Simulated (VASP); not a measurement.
# CdPt3C (Pm-3m) in VASP: relaxation of cell and atoms with PBEsol

Aim: the relaxation of cell and atoms of CdPt3C with PBEsol.

Program: VASP 6.6.1. These are calculated values, not measurements. Logs are shortened: lines on timing, memory, paths and dates and some standing lists are left out, and cuts for length are marked.

### 1 The cell of the first run

The structure is cubic, space group Pm-3m (No. 221). Conventional cell: a = 4.054 Å, b = 4.054 Å, c = 4.054 Å, α = 90.00°, β = 90.00°, γ = 90.00°. Cd (site symmetry m-3m) has 12 Pt at 2.87 Å and 8 C at 3.51 Å within 3.8 Å. Within 2.7 Å of Pt (site symmetry 4/mmm) lie 2 C at 2.03 Å. C (site symmetry m-3m) has 6 Pt at 2.03 Å within 2.7 Å.

### 2 Relaxation of cell and atoms, PBEsol

INCAR

```
ALGO = Normal
EDIFF = 1E-7
EDIFFG = -0.05
ENCUT = 600
GGA = PS
IBRION = 2
ISIF = 3
ISMEAR = 0
LASPH = T
LCHARG = F
LREAL = F
LWAVE = F
NELM = 100
NSW = 100
PREC = Accurate
SIGMA = 0.1
```

KPOINTS

```
k-points
0
Gamma
  6 6 6
```

POSCAR

```
CdPt3C
1.0
    4.0542455568      0.0000000000      0.0000000000
    0.0000000000      4.0542455568      0.0000000000
    0.0000000000      0.0000000000      4.0542455568
Cd Pt C
1 3 1
Direct
    0.5000000000      0.5000000000      0.5000000000
    0.5000000000      0.0000000000      0.0000000000
    0.0000000000      0.5000000000      0.0000000000
    0.0000000000      0.0000000000      0.5000000000
    0.0000000000      0.0000000000      0.0000000000
```

Potentials or basis: VASP PAW PBE potentials, release 64 (Cd, Pt, C).

On the command line:

```console
$ cat potpaw_PBE.64/Cd/POTCAR potpaw_PBE.64/Pt/POTCAR potpaw_PBE.64/C/POTCAR > POTCAR
$ mpirun -np 1 vasp_std > vasp.out
```

OUTCAR:

```text
EDIFF = 1E-7
   EDIFFG = -0.05
   ENCUT = 600
   GGA = PS
   IBRION = 2
   ISIF = 3
   ISMEAR = 0
   LASPH = T
   LREAL = F
   NELM = 100
   NSW = 100
   PREC = Accurate

 ion  position               nearest neighbor table
   1  0.500  0.500  0.500-   2 2.87   3 2.87   4 2.87   2 2.87   3 2.87   2 2.87   4 2.87   2 2.87
                             3 2.87   4 2.87   3 2.87   4 2.87
   2  0.500  0.000  0.000-   5 2.03   5 2.03   4 2.87   1 2.87   1 2.87   4 2.87   1 2.87   3 2.87
                             1 2.87   3 2.87   4 2.87   3 2.87   4 2.87   3 2.87
   3  0.000  0.500  0.000-   5 2.03   5 2.03   4 2.87   1 2.87   1 2.87   4 2.87   2 2.87   4 2.87
                             2 2.87   4 2.87   1 2.87   2 2.87   1 2.87   2 2.87
   4  0.000  0.000  0.500-   5 2.03   5 2.03   3 2.87   1 2.87   2 2.87   3 2.87   2 2.87   1 2.87
                             3 2.87   3 2.87   1 2.87   2 2.87   2 2.87   1 2.87
   5  0.000  0.000  0.000-   2 2.03   3 2.03   4 2.03   4 2.03   3 2.03   2 2.03

  LATTYP: Found a simple cubic cell.
 ALAT       =     4.0542455568

  Lattice vectors:

 A1 = (   4.0542455568,   0.0000000000,   0.0000000000)
 A2 = (   0.0000000000,   4.0542455568,   0.0000000000)
 A3 = (   0.0000000000,   0.0000000000,   4.0542455568)

Analysis of symmetry for initial positions (statically):
=====================================================================
 Subroutine PRICEL returns:
 Original cell was already a primitive cell.

 Routine SETGRP: Setting up the symmetry group for a
 simple cubic supercell.

 Subroutine GETGRP returns: Found 48 space group operations
 (whereof 48 operations were pure point group operations)
 out of a pool of 48 trial point group operations.

The static configuration has the point symmetry O_h .

Analysis of symmetry for dynamics (positions and initial velocities):
=====================================================================
 Subroutine PRICEL returns:
 Original cell was already a primitive cell.

 Routine SETGRP: Setting up the symmetry group for a
 simple cubic supercell.

 Subroutine GETGRP returns: Found 48 space group operations
 (whereof 48 operations were pure point group operations)
 out of a pool of 48 trial point group operations.

The dynamic configuration has the point symmetry O_h .

 Subroutine INISYM returns: Found 48 space group operations
 (whereof 48 operations are pure point group operations),
 and found     1 'primitive' translations

----------------------------------------------------------------------------------------

                                     Primitive cell

  volume of cell :      66.6393

  direct lattice vectors                    reciprocal lattice vectors
     4.054245557  0.000000000  0.000000000     0.246655015  0.000000000  0.000000000
     0.000000000  4.054245557  0.000000000     0.000000000  0.246655015  0.000000000
     0.000000000  0.000000000  4.054245557     0.000000000  0.000000000  0.246655015

[... 75 lines left out ...]
   PREC   = accura    normal or accurate (medium, high low for compatibility)
   ISTART =      0    job   : 0-new  1-cont  2-samecut
   ICHARG =      2    charge: 1-file 2-atom 10-const
   ISPIN  =      1    spin polarized calculation?
   LNONCOLLINEAR =      F non collinear calculations
   LSORBIT =      F    spin-orbit coupling
   LASPH  =      T    aspherical Exc in radial PAW
   ENCUT  =  600.0 eV  44.10 Ry    6.64 a.u.   8.10  8.10  8.10*2*pi/ulx,y,z
   NELM   =    100;   NELMIN=  2; NELMDL= -5     # of ELM steps
   EDIFF  = 0.1E-06   stopping-criterion for ELM
   LREAL  =      F    real-space projection
   EDIFFG = -.5E-01   stopping-criterion for IOM
   NSW    =    100    number of steps for IOM
   IBRION =      2    ionic relax: 0-MD 1-quasi-New 2-CG
   NFREE  =      1    steps in history (QN), initial steepest desc. (CG)
   ISIF   =      3    stress and relaxation
   ISYM   =      2    0-nonsym 1-usesym 2-fastsym
   POTIM  = 0.5000    time-step for ionic-motion
   TEBEG  =    0.0;   TEEND  =   0.0 temperature during run
   PSTRESS=    0.0 pullay stress
   NELECT =      46.0000    total number of electrons
   NUPDOWN=      -1.0000    fix difference up-down
   EMIN   =  10.00;   EMAX   =-10.00  energy-range for DOS
   EFERMI =   0.00;   METHOD = LEGACY
   ISMEAR =     0;   SIGMA  =   0.10  broadening in eV -4-tet -1-fermi 0-gaus
   EFERMI_NEDOS =   21; number of points for ismear=-14 and -15
   IALGO  =     38    algorithm
   IMIX   =      4    mixing-type and parameters
     AMIX     =   0.40;   BMIX     =  1.00
     AMIX_MAG =   1.60;   BMIX_MAG =  1.00
  volume/ion in A,a.u.               =      13.33        89.94
  Fermi-wavevector in a.u.,A,eV,Ry     =   1.446830  2.734112 28.481293  2.093316
  Thomas-Fermi vector in A             =   2.564854
   LORBIT       =      0    0 simple, 1 ext, 2 COOP (PROOUT), +10 PAW based schemes
   GGA     = PS    functional components
   LHFCALC =     F    Hartree Fock is set to
   AEXX    =    0.0000 exact exchange contribution
   IVDW    =     0    specifies the selected vdW correction
   LEPSILON=     F    determine dielectric tensor
   LRPA    =     F    only Hartree local field effects (RPA)
 conjugate gradient relaxation of ions
 non-spin polarized calculation
 Gauss-broadening in eV      SIGMA  =   0.10
  energy-cutoff  :      600.00
  volume of cell :       66.64
 maximum number of plane-waves:      2272
   NGX = 17   NGY = 17   NGZ = 17

--------------------------------------- Ionic step        1  -------------------------------------------

 number of electron      45.9999992 magnetization

 Free energy of the ion-electron system (eV)
  ---------------------------------------------------
  ext. energy  EPLUGINS =         0.00000000
  ---------------------------------------------------
  free energy    TOTEN  =       -30.34472456 eV

  energy without entropy =      -30.32818675  energy(sigma->0) =      -30.33645565

 E-fermi :  10.0291     XC(G=0): -13.4008

 val. band max:       10.0170347129   @ k =   0.3333   0.3333   0.0000
 cond. band min:      10.0654104696   @ k =   0.3333   0.3333   0.1667
 fundamental gap:      0.0483757567
 Fermi energy:        10.0291128835

 k-point     1 :       0.0000    0.0000    0.0000
  band No.  band energies     occupation
      1      -5.9882      2.00000
      2       0.4827      2.00000
      3       0.4827      2.00000
      4       0.6680      2.00000
      5       0.6680      2.00000
      6       0.6680      2.00000
[... 705 lines left out ...]
--------------------------------------- Ionic step        4  -------------------------------------------

 number of electron      46.0000017 magnetization

 Free energy of the ion-electron system (eV)
  ---------------------------------------------------
  ext. energy  EPLUGINS =         0.00000000
  ---------------------------------------------------
  free energy    TOTEN  =       -30.77588564 eV

  energy without entropy =      -30.75633779  energy(sigma->0) =      -30.76611172

 E-fermi :   8.5529     XC(G=0): -12.8895

 val. band max:        8.5238879791   @ k =   0.3333   0.3333   0.0000
 cond. band min:       8.5791056863   @ k =   0.3333   0.3333   0.1667
 fundamental gap:      0.0552177072
 Fermi energy:         8.5529363081

 k-point     1 :       0.0000    0.0000    0.0000
  band No.  band energies     occupation
      1      -6.3676      2.00000
      2      -0.4305      2.00000
      3      -0.4305      2.00000
      4      -0.2888      2.00000
      5      -0.2888      2.00000
      6      -0.2888      2.00000
[... 621 lines left out ...]
  FREE ENERGIE OF THE ION-ELECTRON SYSTEM (eV)
  ---------------------------------------------------
  free  energy   TOTEN  =       -30.7758856439 eV

  energy  without entropy=      -30.7563377907  energy(sigma->0) =      -30.76611172

 reached required accuracy - stopping structural energy minimisation
```

OSZICAR:

```text
N       E                     dE             d eps       ncg     rms          rms(c)
DAV:   1     0.358827289269E+03    0.35883E+03   -0.26830E+04  1080   0.192E+03
DAV:   2    -0.126893866795E+02   -0.37152E+03   -0.35760E+03  1137   0.417E+02
DAV:   3    -0.325121658019E+02   -0.19823E+02   -0.19212E+02  1302   0.922E+01
[... 44 lines left out ...]
DAV:   4    -0.307758846261E+02    0.51739E-04   -0.24434E-04  1166   0.109E-01    0.943E-02
DAV:   5    -0.307758839548E+02    0.67126E-06   -0.30445E-05  1162   0.417E-02    0.122E-02
DAV:   6    -0.307758852717E+02   -0.13169E-05   -0.59313E-06  1312   0.160E-02    0.388E-03
DAV:   7    -0.307758855912E+02   -0.31948E-06   -0.37727E-07  1012   0.446E-03    0.228E-03
DAV:   8    -0.307758856439E+02   -0.52744E-07   -0.66375E-08   570   0.158E-03
   4 F= -.30775886E+02 E0= -.30766112E+02  d E =-.431161E+00
```

It took 80 s on 1 thread of AMD EPYC 7R13 (Zen 3), shared host; peak memory 0.19 GiB.

Results:

```yaml
Free_energy: -30.7759 eV
Relaxed_volume: 14.56 Å³/atom
Relaxed_cell: a = 4.176 Å, b = 4.176 Å, c = 4.176 Å, α = 90.00°, β = 90.00°, γ = 90.00°
Space_group_after_relaxing_to_0.1_Å: Pm-3m (No. 221)
Energy_gained_by_relaxing: 86.2 meV/atom
Ionic_steps: 4
Pressure_after_relaxing: -0.2 GPa
Band_gap_on_the_k_mesh: zero (bands 23 and 24 overlap by 1.21 eV)
```

Step by step:
| step | energy change (eV) | largest force (eV/Å) | pressure (GPa) | volume (Å³) |
| --- | --- | --- | --- | --- |
| 1 | 0.0000 | 0.0000 | 24.70 | 66.64 |
| 2 | 1.1676 | 0.0000 | -26.57 | 88.48 |
| 3 | -0.4292 | 0.0000 | -1.39 | 73.21 |
| 4 | -0.4312 | 0.0000 | -0.20 | 72.82 |

Final structure:
```
Cd Pt C
1.0
     4.17586    0.00000    0.00000
     0.00000    4.17586    0.00000
     0.00000    0.00000    4.17586
Cd Pt C
1 3 1
Direct
  0.50000 0.50000 0.50000
  0.50000 0.00000 0.00000
  0.00000 0.50000 0.00000
  0.00000 0.00000 0.50000
  0.00000 0.00000 0.00000
```

Caveat: the PAW data sets were made with another functional, which shifts forces and pressure a little; spin-orbit coupling is left out, which moves the levels of the heavy elements.
